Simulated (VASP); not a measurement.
# Al2Ag2N in VASP: a series of runs, part 2 of 2

VASP 6.6.1. Earlier steps stand in the parts before.

### Step 3. Single point, PBEsol

INCAR

```
  PREC = Accurate
  ENCUT = 520
  EDIFF = 1E-6
  ISMEAR = -1
  SIGMA = 0.1
  LREAL = F
  LASPH = T
  NELM = 120
  ALGO = Normal
  ISIF = 2
  LWAVE = F
  LCHARG = F
  LDIPOL = T
  IDIPOL = 3
  DIPOL = 0.5 0.5 0.492
  GGA = PS
  NBANDS = 24
  GGA_COMPAT = F
  NELMDL = -8
```

KPOINTS

```
regular mesh
0
Gamma
  7 7 1
```

POSCAR

```
Al2Ag2N
1.0
    2.9263900000      0.0000000000      0.0000000000
   -1.4631900000      2.5343300000      0.0000000000
    0.0000000000      0.0000000000     21.6414000000
Al Ag N
2 2 1
Direct
    0.0000000000      0.0000000000      0.3841618380
    0.0000000000      0.0000000000      0.5887511898
    0.6666666667      0.3333333333      0.2818671620
    0.6666666667      0.3333333333      0.4864565139
    0.0000000000      0.0000000000      0.7181328380
```

Potentials or basis: VASP PAW PBE potentials, release 64 (Al, Ag, N).

Launch:

```console
$ cat potpaw_PBE.64/Al/POTCAR potpaw_PBE.64/Ag/POTCAR potpaw_PBE.64/N/POTCAR > POTCAR
$ mpirun -np 1 vasp_std > vasp.out
```

OUTCAR:

```text
PREC = Accurate
   ENCUT = 520
   EDIFF = 1E-6
   ISMEAR = -1
   LREAL = F
   LASPH = T
   NELM = 120
   ISIF = 2
   GGA = PS
   NELMDL = -8

 ion  position               nearest neighbor table
   1  0.000  0.000  0.384-   4 2.78   3 2.78   4 2.78   3 2.78   4 2.78   3 2.78
   2  0.000  0.000  0.589-   4 2.78   4 2.78   4 2.78
   3  0.667  0.333  0.282-   1 2.78   1 2.78   1 2.78
   4  0.667  0.333  0.486-   2 2.78   1 2.78   2 2.78   1 2.78   2 2.78   1 2.78
   5  0.000  0.000  0.718-

  LATTYP: Found a hexagonal cell.
 ALAT       =     2.9263900000
 C/A-ratio  =     7.3952549045

  Lattice vectors:

 A1 = (   2.9263900000,   0.0000000000,   0.0000000000)
 A2 = (  -1.4631900000,   2.5343300000,   0.0000000000)
 A3 = (   0.0000000000,   0.0000000000,  21.6414000000)

Analysis of symmetry for initial positions (statically):
=====================================================================
 Subroutine PRICEL returns:
 Original cell was already a primitive cell.

 Routine SETGRP: Setting up the symmetry group for a
 hexagonal supercell.

[... 162 lines left out ...]
 Fermi energy:         0.4097979992

 k-point     1 :       0.0000    0.0000    0.0000
  band No.  band energies     occupation
      1     -12.0694      2.00000
      2      -9.5725      2.00000
      3      -8.3871      2.00000
      4      -6.6515      2.00000
      5      -5.9750      2.00000
      6      -5.2552      2.00000
[... 205 lines left out ...]
     23       4.6197      0.00000
     24       5.0743      0.00000

------------------------ aborting loop because EDIFF is reached ----------------------------------------

 vacuum level on the upper side and lower side of the slab       (xc-potential included)         1.516        -1.542

  FORCE on cell =-STRESS in cart. coord.  units (eV):
  Direction    XX          YY          ZZ          XY          YZ          ZX
  --------------------------------------------------------------------------------------
  -------------------------------------------------------------------------------------
  Total       -4.6754203     -4.6754274     -5.3744728     -0.0000092      0.0000000     -0.0000000
  in kB      -46.6713673    -46.6714379    -53.6495065     -0.0000921      0.0000000     -0.0000000
  external PRESSURE =     -48.9974372 kB  Pullay stress =       0.0000000 kB

 VOLUME and BASIS-vectors are now :
 -----------------------------------------------------------------------------
  energy-cutoff  :      520.00
  volume of cell :      160.50
      direct lattice vectors                 reciprocal lattice vectors
     2.926390000  0.000000000  0.000000000     0.341717953  0.197290129  0.000000000
    -1.463190000  2.534330000  0.000000000     0.000000000  0.394581605  0.000000000
     0.000000000  0.000000000 21.641400000     0.000000000  0.000000000  0.046207731

 POSITION                                       TOTAL-FORCE (eV/Angst)
 -----------------------------------------------------------------------------------
      0.00000      0.00000      8.31380        -0.000000      0.000000     -0.280855
      0.00000      0.00000     12.74140         0.000000     -0.000000      1.976495
      1.46320      0.84478      6.10000         0.000000      0.000000      0.229051
      1.46320      0.84478     10.52760        -0.000000      0.000000     -0.063959
      0.00000      0.00000     15.54140        -0.000000      0.000000     -1.860733
 -----------------------------------------------------------------------------------
    total drift:                               -0.000038      0.000015      0.000254

  FREE ENERGIE OF THE ION-ELECTRON SYSTEM (eV)
  ---------------------------------------------------
  free  energy   TOTEN  =       -17.0740008080 eV

  energy  without entropy=      -16.9787284968  energy(sigma->0) =      -17.02636465

 vacuum level on the upper side and lower side of the slab         8.233         5.093
```

OSZICAR:

```text
N       E                     dE             d eps       ncg     rms          rms(c)
DAV:   1     0.164866300480E+03    0.16487E+03   -0.13588E+04   384   0.112E+03
DAV:   2    -0.862277072754E+01   -0.17349E+03   -0.16204E+03   456   0.229E+02
DAV:   3    -0.196919968632E+02   -0.11069E+02   -0.10055E+02   448   0.502E+01
[... 18 lines left out ...]
DAV:  22    -0.170739633737E+02   -0.58396E-04   -0.11274E-04   416   0.505E-02    0.363E-02
DAV:  23    -0.170739983886E+02   -0.35015E-04   -0.82443E-05   424   0.315E-02    0.895E-03
DAV:  24    -0.170740160042E+02   -0.17616E-04   -0.35070E-05   488   0.194E-02    0.291E-02
DAV:  25    -0.170740017157E+02    0.14289E-04   -0.28003E-05   456   0.186E-02    0.874E-03
DAV:  26    -0.170740008080E+02    0.90769E-06   -0.38840E-06   416   0.777E-03
   1 F= -.17074001E+02 E0= -.17026365E+02  d E =-.952723E-01
```

stdout:

```text
POSCAR found type information on POSCAR AlAgN
 POSCAR found :  3 types and       5 ions
 scaLAPACK will be used
 -----------------------------------------------------------------------------
|                                                                             |
|                                                                             |
|     You enforced a specific xc type in the INCAR file but a different       |
|     I HOPE YOU KNOW WHAT YOU ARE DOING!                                     |
|                                                                             |
 -----------------------------------------------------------------------------

 LDA part: xc-table for (Slater+PW92), standard interpolation
 POSCAR, INCAR and KPOINTS ok, starting setup
 FFT: planning ... GRIDC
 FFT: planning ... GRID_SOFT
 FFT: planning ... GRID
 WAVECAR not read
 entering main loop
```

Wall time 73 s (1 thread of Intel Xeon (Emerald Rapids), shared host); peak memory 0.3 GiB.

Results:

```
Free energy            : -17.0740 eV
Largest force          : 1.976 eV/Å
Band gap on the k mesh : zero (an odd number of electrons rules out a gap without spin polarisation)
```

Forces on the atoms (eV/Å):
```
Al   0.000  0.000 -0.281
Al   0.000  0.000  1.976
Ag   0.000  0.000  0.229
Ag   0.000  0.000 -0.064
N    0.000  0.000 -1.861
```

Levels at points of the mesh, in eV from the Fermi level:
```csv
k point,band 13,band 14,band 15,band 16,band 17,band 18,band 19,band 20,band 21,band 22
"(0.00, 0.00, 0.00)",-3.95,-3.95,-3.00,-1.35,-0.03,1.33,1.33,3.28,4.98,6.81
```

Caveat: the PAW data sets were made with another functional, which shifts forces and pressure a little.
